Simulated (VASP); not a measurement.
# CoO (I4/mmm) in VASP: notebook

The runs below take CoO through single point, with PBEsol+U.

All numbers are computed with VASP 6.6.1; they aren't measurements. Logs are shortened: lines on timing, memory, paths and dates and some standing lists are left out, and cuts for length are marked.

### Step 1. The cell of the first run

Symmetry: I4/mmm, No. 139, tetragonal system. The conventional cell has a = 3.016 Å, b = 3.016 Å, c = 4.215 Å, α = 90.00°, β = 90.00°, γ = 90.00°. Co (site symmetry 4/mmm) has 6 O at 2.11 to 2.13 Å within 2.8 Å. Within 2.8 Å of O (site symmetry 4/mmm) lie 6 Co at 2.11 to 2.13 Å.

### Step 2. Single point, PBEsol+U, collinear spin, antiferromagnetic start

Input file INCAR:

```
ALGO = Normal
EDIFF = 1E-6
ENCUT = 600
GGA = PS
GGA_COMPAT = F
ISIF = 2
ISMEAR = 0
ISPIN = 2
LASPH = T
LCHARG = F
LDAU = T
LDAUJ = 0 0
LDAUL = 2 -1
LDAUPRINT = 1
LDAUTYPE = 2
LDAUU = 7 0
LMAXMIX = 4
LORBIT = 11
LREAL = F
LWAVE = F
MAGMOM = 3.3 -3.3 0 0
NBANDS = 27
NELM = 200
PREC = Accurate
SIGMA = 0.05
```

Input file KPOINTS:

```
k-points
0
Gamma
  8 8 8
```

Input file POSCAR:

```
CoO
1.0
    0.0000000000      3.0160008800      0.0000000000
    3.0160008800      0.0000000000      0.0000000000
    3.0160008800      3.0160008800     -4.2145007200
Co O
2 2
Direct
    0.0000000000      0.0000000000      0.0000000000
    0.0000000000      0.0000000000      0.5000000000
    0.5000000000      0.5000000000      0.5000000000
    0.5000000000      0.5000000000      0.0000000000
```

Potentials or basis: VASP PAW PBE potentials, release 64 (Co, O).

The run is started by

```
$ cat potpaw_PBE.64/Co/POTCAR potpaw_PBE.64/O/POTCAR > POTCAR
$ mpirun -np 1 vasp_std > vasp.out
```

OUTCAR:

```text
EDIFF = 1E-6
   ENCUT = 600
   GGA = PS
   ISIF = 2
   ISMEAR = 0
   ISPIN = 2
   LASPH = T
   LORBIT = 11
   LREAL = F
   NELM = 200
   PREC = Accurate

 ion  position               nearest neighbor table
   1  0.000  0.000  0.000-   3 2.11   3 2.11   4 2.13   4 2.13   4 2.13   4 2.13   2 3.00   2 3.00
                             2 3.00   2 3.00   2 3.00   2 3.00   2 3.00   2 3.00
   2  0.000  0.000  0.500-   4 2.11   4 2.11   3 2.13   3 2.13   3 2.13   3 2.13   1 3.00   1 3.00
                             1 3.00   1 3.00   1 3.00   1 3.00   1 3.00   1 3.00
   3  0.500  0.500  0.500-   1 2.11   1 2.11   2 2.13   2 2.13   2 2.13   2 2.13
   4  0.500  0.500  0.000-   2 2.11   2 2.11   1 2.13   1 2.13   1 2.13   1 2.13

  LATTYP: Found a simple tetragonal cell.
 ALAT       =     3.0160008800
 C/A-ratio  =     1.3973804676

  Lattice vectors:

 A1 = (   0.0000000000,   3.0160008800,   0.0000000000)
 A2 = (   3.0160008800,   0.0000000000,   0.0000000000)
 A3 = (   0.0000000000,   0.0000000000,  -4.2145007200)

Analysis of symmetry for initial positions (statically):
=====================================================================
 Subroutine PRICEL returns following result:

  LATTYP: Found a body centered tetragonal cell.
 ALAT       =     3.0160008800
 C/A-ratio  =     1.3973804676
[... 12 lines left out ...]
 Subroutine GETGRP returns: Found 16 space group operations
 (whereof 16 operations were pure point group operations)
 out of a pool of 16 trial point group operations.

The static configuration has the point symmetry D_4h.

Analysis of symmetry for dynamics (positions and initial velocities):
=====================================================================
 Subroutine PRICEL returns following result:

  LATTYP: Found a body centered tetragonal cell.
 ALAT       =     3.0160008800
 C/A-ratio  =     1.3973804676
[... 12 lines left out ...]
 Subroutine GETGRP returns: Found 16 space group operations
[... 230 lines left out ...]
  o =  0.9757  v =  0.0000 -0.4601 -0.0000 -0.8879 -0.0000  0.0000  0.0000  0.0000  0.0000  0.0000      0.0000  0.0000  0.0000  0.0000  0.0000  0.0000  0.0000  0.0000  0.0000  0.0000
  o =  0.9757  v =  0.0000 -0.8879 -0.0000  0.4601 -0.0000  0.0000  0.0000  0.0000  0.0000  0.0000      0.0000  0.0000  0.0000  0.0000  0.0000  0.0000  0.0000  0.0000  0.0000  0.0000
  o =  0.9807  v =  0.0000  0.0000  0.0000  0.0000  0.0000  0.0000 -0.1043 -0.0000 -0.9945 -0.0000      0.0000  0.0000  0.0000  0.0000  0.0000  0.0000  0.0000  0.0000  0.0000  0.0000
  o =  0.9807  v =  0.0000  0.0000  0.0000  0.0000  0.0000  0.0000 -0.9945  0.0000  0.1043  0.0000      0.0000  0.0000  0.0000  0.0000  0.0000  0.0000  0.0000  0.0000  0.0000  0.0000
  o =  0.9813  v =  0.0000  0.0000  0.0000  0.0000  0.0000  0.0000  0.0000  0.0000 -0.0000  1.0000      0.0000  0.0000  0.0000  0.0000  0.0000  0.0000  0.0000  0.0000  0.0000  0.0000
  o =  1.0324  v =  0.0000  0.0000  0.0000  0.0000  0.0000  1.0000  0.0000  0.0000  0.0000  0.0000      0.0000  0.0000  0.0000  0.0000  0.0000  0.0000  0.0000  0.0000  0.0000  0.0000
  o =  1.0344  v =  0.0000  0.0000  0.0000  0.0000  0.0000  0.0000  0.0000  1.0000 -0.0000 -0.0000      0.0000  0.0000  0.0000  0.0000  0.0000  0.0000  0.0000  0.0000  0.0000  0.0000

 number of electron      30.0000011 magnetization      -0.0000000

 Free energy of the ion-electron system (eV)
  ---------------------------------------------------
  ext. energy  EPLUGINS =         0.00000000
  ---------------------------------------------------
  free energy    TOTEN  =       -24.10198929 eV

  energy without entropy =      -24.10198929  energy(sigma->0) =      -24.10198929

 E-fermi :   7.2618     XC(G=0): -12.6342

 val. band max:        7.0107110308   @ k =   0.5000   0.0000   0.0000
 cond. band min:       9.0289437943   @ k =   0.0000   0.0000   0.0000
 fundamental gap:      2.0182327634
 Fermi energy:         7.2618423250

 spin component 1

 k-point     1 :       0.0000    0.0000    0.0000
  band No.  band energies     occupation
      1     -11.7727      1.00000
      2     -10.4644      1.00000
      3      -0.2022      1.00000
      4       0.2466      1.00000
      5       1.5519      1.00000
      6       1.6085      1.00000
[... 1433 lines left out ...]
     26      24.0191      0.00000
     27      25.0267      0.00000

 [... further k-points ...]

------------------------ aborting loop because EDIFF is reached ----------------------------------------

  FORCE on cell =-STRESS in cart. coord.  units (eV):
  Direction    XX          YY          ZZ          XY          YZ          ZX
  --------------------------------------------------------------------------------------
  -------------------------------------------------------------------------------------
  Total       -2.1315035     -2.1315035      1.1796895      0.0000000     -0.0000000      0.0000000
  in kB      -89.0815108    -89.0815108     49.3025317      0.0000000     -0.0000000      0.0000000
  external PRESSURE =     -42.9534966 kB  Pullay stress =       0.0000000 kB

 VOLUME and BASIS-vectors are now :
 -----------------------------------------------------------------------------
  energy-cutoff  :      600.00
  volume of cell :       38.34
      direct lattice vectors                 reciprocal lattice vectors
     0.000000000  3.016000880  0.000000000     0.000000000  0.331564890  0.237276030
     3.016000880  0.000000000  0.000000000     0.331564890  0.000000000  0.237276030
     3.016000880  3.016000880 -4.214500720     0.000000000  0.000000000 -0.237276030

 POSITION                                       TOTAL-FORCE (eV/Angst)
 -----------------------------------------------------------------------------------
      0.00000      0.00000      0.00000         0.000000     -0.000000     -0.000000
      1.50800      1.50800     -2.10725         0.000000      0.000000      0.000000
      3.01600      3.01600     -2.10725        -0.000000     -0.000000     -0.000000
      1.50800      1.50800      0.00000        -0.000000      0.000000     -0.000000
 -----------------------------------------------------------------------------------
    total drift:                               -0.000000      0.000000      0.000000

  FREE ENERGIE OF THE ION-ELECTRON SYSTEM (eV)
  ---------------------------------------------------
  free  energy   TOTEN  =       -24.1019892852 eV

  energy  without entropy=      -24.1019892852  energy(sigma->0) =      -24.10198929

 total charge

# of ion       s       p       d       tot
------------------------------------------
    1        0.313   0.386   7.166   7.865
    2        0.313   0.386   7.166   7.865
    3        1.539   3.464   0.000   5.003
    4        1.539   3.464   0.000   5.003
--------------------------------------------------
tot          3.704   7.699  14.332  25.736

 magnetization (x)

# of ion       s       p       d       tot
------------------------------------------
    1        0.023   0.021   2.819   2.864
    2       -0.023  -0.021  -2.819  -2.864
    3       -0.006  -0.063   0.000  -0.069
    4        0.006   0.063   0.000   0.069
--------------------------------------------------
tot          0.000   0.000   0.000   0.000
```

OSZICAR:

```text
N       E                     dE             d eps       ncg     rms          rms(c)
DAV:   1     0.267524933141E+03    0.26752E+03   -0.14970E+04  8268   0.153E+03
DAV:   2     0.694845799675E+01   -0.26058E+03   -0.23213E+03  8365   0.340E+02
DAV:   3    -0.227268326751E+02   -0.29675E+02   -0.28527E+02  9125   0.128E+02
DAV:   4    -0.234074677664E+02   -0.68064E+00   -0.67745E+00  8859   0.195E+01
DAV:   5    -0.234253907403E+02   -0.17923E-01   -0.17919E-01 10971   0.300E+00    0.235E+01
DAV:   6    -0.213205701666E+02    0.21048E+01   -0.28660E+01 10525   0.102E+02    0.275E+01
DAV:   7    -0.225413291360E+02   -0.12208E+01   -0.90491E+00  8466   0.451E+01    0.138E+01
DAV:   8    -0.235845793902E+02   -0.10433E+01   -0.13309E+00  8869   0.146E+01    0.891E+00
DAV:   9    -0.240593401143E+02   -0.47476E+00   -0.38532E-01  9268   0.999E+00    0.121E+00
DAV:  10    -0.240929629799E+02   -0.33623E-01   -0.16666E-01  9063   0.387E+00    0.564E-01
DAV:  11    -0.241001438878E+02   -0.71809E-02   -0.14924E-02  9507   0.136E+00    0.275E-01
DAV:  12    -0.241016816113E+02   -0.15377E-02   -0.14839E-03  9540   0.458E-01    0.133E-01
DAV:  13    -0.241018889045E+02   -0.20729E-03   -0.35629E-04  9875   0.157E-01    0.781E-02
DAV:  14    -0.241019815879E+02   -0.92683E-04   -0.75627E-05 11115   0.128E-01    0.171E-02
DAV:  15    -0.241019892010E+02   -0.76130E-05   -0.34910E-05  9854   0.467E-02    0.469E-03
DAV:  16    -0.241019892852E+02   -0.84215E-07   -0.18919E-06  6397   0.127E-02
   1 F= -.24101989E+02 E0= -.24101989E+02  d E =-.121985E-14  mag=    -0.0000
```

stdout:

```text
POSCAR found type information on POSCAR CoO
 POSCAR found :  2 types and       4 ions
 scaLAPACK will be used
 -----------------------------------------------------------------------------
|                                                                             |
|                                                                             |
|     You enforced a specific xc type in the INCAR file but a different       |
|     I HOPE YOU KNOW WHAT YOU ARE DOING!                                     |
|                                                                             |
 -----------------------------------------------------------------------------

 LDA part: xc-table for (Slater+PW92), standard interpolation
 POSCAR, INCAR and KPOINTS ok, starting setup
 FFT: planning ... GRIDC
 FFT: planning ... GRID_SOFT
 FFT: planning ... GRID
 WAVECAR not read
 entering main loop
```

Wall time 4.1 min (1 thread of Oxide Virtual Turin-like, shared host); peak memory 0.25 GiB.

What came out:

- Free energy: -24.1020 eV
- Pressure: -4.3 GPa
- Band gap on the k mesh: 2.02 eV
- Net moment: 0.00 μB per cell
- Site moments: Co +2.86, -2.86; O -0.07, +0.07 μB
- Valence electrons inside the program's atomic spheres: Co 7.87; O 5.00

Stress tensor (GPa, compression positive):
```
-8.91  0.00  0.00
 0.00 -8.91  0.00
 0.00  0.00  4.93
```

Eigenvalues of the final occupation matrices:
| site | spin | trace | eigenvalues |
| --- | --- | --- | --- |
| site 1 d | 1 | 5.01 | 0.98 0.98 0.98 1.03 1.03 |
| site 1 d | 2 | 2.18 | 0.03 0.09 0.11 0.98 0.98 |
| site 2 d | 1 | 2.18 | 0.03 0.09 0.11 0.98 0.98 |
| site 2 d | 2 | 5.01 | 0.98 0.98 0.98 1.03 1.03 |

Caveat: the stress differs along the axes, from -9 to 5 GPa; the PAW data sets were made with another functional, which shifts forces and pressure a little.

### Step 3. Single point, PBEsol+U, collinear spin, antiferromagnetic start

INCAR, as its differences from that of step 2:

```diff
@@ -20,3 +20,3 @@
 LWAVE = F
-MAGMOM = 3.3 -3.3 0 0
+MAGMOM = 2.91 -2.91 -0.06 0.06
 NBANDS = 27
```

KPOINTS is that of step 2.

POSCAR is that of step 2.

Potentials or basis: VASP PAW PBE potentials, release 64 (Co, O).

The run is started by

```
$ cat potpaw_PBE.64/Co/POTCAR potpaw_PBE.64/O/POTCAR > POTCAR
$ mpirun -np 1 vasp_std > vasp.out
```

Run time: 3.8 min. Hardware: 1 thread of Oxide Virtual Turin-like, shared host; peak memory 0.25 GiB.

The run converged. Its results:

| Property | Result |
| --- | --- |
| Free energy | -24.1020 eV |
| Pressure | -4.3 GPa |
| Band gap on the k mesh | 2.02 eV |
| Net moment | 0.00 μB per cell |
| Site moments | Co +2.86, -2.86; O -0.07, +0.07 μB |
| Valence electrons inside the program's atomic spheres | Co 7.87; O 5.00 |

Stress tensor (GPa, compression positive):
```
-8.91  0.00  0.00
 0.00 -8.91  0.00
 0.00  0.00  4.93
```

Levels at points of the mesh, in eV from the valence-band top:
Spin up:
```tsv
k point	band 11	band 12	band 13	band 14	band 15	band 16	band 17	band 18	band 19	band 20
(0.00, 0.00, 0.00)	-2.81	-2.81	-1.68	-1.68	-1.55	2.02	2.20	3.02	4.57	7.10
(0.50, 0.00, 0.00)	-2.52	-2.46	-2.06	-0.31	0.00	3.90	4.99	5.88	6.16	6.29
(0.50, 0.50, 0.00)	-2.99	-2.97	-2.97	-2.88	-2.81	3.54	4.25	4.76	6.68	7.59
(0.00, 0.00, 0.50)	-2.56	-1.81	-1.81	-1.51	-1.51	2.02	3.02	4.19	5.76	7.39
(0.50, 0.00, 0.50)	-2.99	-2.89	-2.14	-1.40	-0.66	3.88	4.72	4.99	7.54	7.75
(0.50, 0.50, 0.50)	-3.11	-3.11	-2.22	-2.22	-1.91	3.56	4.25	5.40	8.94	10.09
```
Spin down:
```
           k point  band 12  band 13  band 14  band 15  band 16  band 17  band 18  band 19
(0.00, 0.00, 0.00)    -2.81    -1.68    -1.68    -1.55     2.02     2.20     3.02     4.57
(0.50, 0.00, 0.00)    -2.46    -2.06    -0.31     0.00     3.90     4.99     5.88     6.16
(0.50, 0.50, 0.00)    -2.97    -2.97    -2.88    -2.81     3.54     4.25     4.76     6.68
(0.00, 0.00, 0.50)    -1.81    -1.81    -1.51    -1.51     2.02     3.02     4.19     5.76
(0.50, 0.00, 0.50)    -2.89    -2.14    -1.40    -0.66     3.88     4.72     4.99     7.54
(0.50, 0.50, 0.50)    -3.11    -2.22    -2.22    -1.91     3.56     4.25     5.40     8.94
```

Eigenvalues of the final occupation matrices:
```
    site  spin  trace               eigenvalues
site 1 d     1   5.01  0.98 0.98 0.98 1.03 1.03
site 1 d     2   2.18  0.03 0.09 0.11 0.98 0.98
site 2 d     1   2.18  0.03 0.09 0.11 0.98 0.98
site 2 d     2   5.01  0.98 0.98 0.98 1.03 1.03
```

Caveat: the stress differs along the axes, from -9 to 5 GPa; the PAW data sets were made with another functional, which shifts forces and pressure a little.
